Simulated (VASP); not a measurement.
A run of VASP 6.6.1:

POSCAR

```
ZnSe
1.0
    0.0000000000      2.8324246788      2.8324246788
    2.9029520533      0.0000000000      2.8324246788
    2.9029520533      2.8324246788      0.0000000000
Zn Se
1 1
Direct
    0.0000000000      0.0000000000      0.0000000000
    0.2500000000      0.2500000000      0.2500000000
```

File INCAR.step1:

```
SYSTEM = ZnSe
  ALGO = Normal
  EDIFF = 1E-5
  ENCUT = 520
  GGA = PE
  ISIF = 2
  ISMEAR = 0
  KPAR = 2
  LASPH = .True.
  LCHARG = .False.
  LREAL = .False.
  LWAVE = .True.
  NBANDS = 16
  NELM = 100
  PREC = Accurate
  SIGMA = 0.01
```

Contents of INCAR.step2:

```
SYSTEM = ZnSe
  ALGO = Normal
  EDIFF = 1E-7
  ENCUT = 520
  GGA = PE
  HFSCREEN = 0.2079
  ISIF = 2
  ISMEAR = 0
  ISTART = 1
  KPAR = 2
  LASPH = .True.
  LCHARG = .False.
  LHFCALC = .True.
  LREAL = .False.
  LWAVE = .False.
  NBANDS = 16
  NELM = 100
  PREC = Accurate
  PRECFOCK = Normal
  SIGMA = 0.01
```

KPOINTS

```
k-points
0
Gamma
  6 6 6
  0 0 0
```

Potentials or basis: VASP PAW PBE potentials, release 64 (Zn, Se).

Launch:

```sh
$ cat potpaw_PBE.64/Zn/POTCAR potpaw_PBE.64/Se/POTCAR > POTCAR
$ cp INCAR.step1 INCAR
$ mpirun -np 2 vasp_std > vasp.out
$ cp INCAR.step2 INCAR
$ mpirun -np 2 vasp_std > vasp.out
```

Hardware: 2 MPI ranks on AMD EPYC 9R45 96-Core Processor (Zen 5), on a shared host.

Estimate the wall time of this run.

It took 35 min on 2 MPI ranks on AMD EPYC 9R45 96-Core Processor (Zen 5) (shared host), peak memory 0.27 GiB a rank. Counts: k points 30.
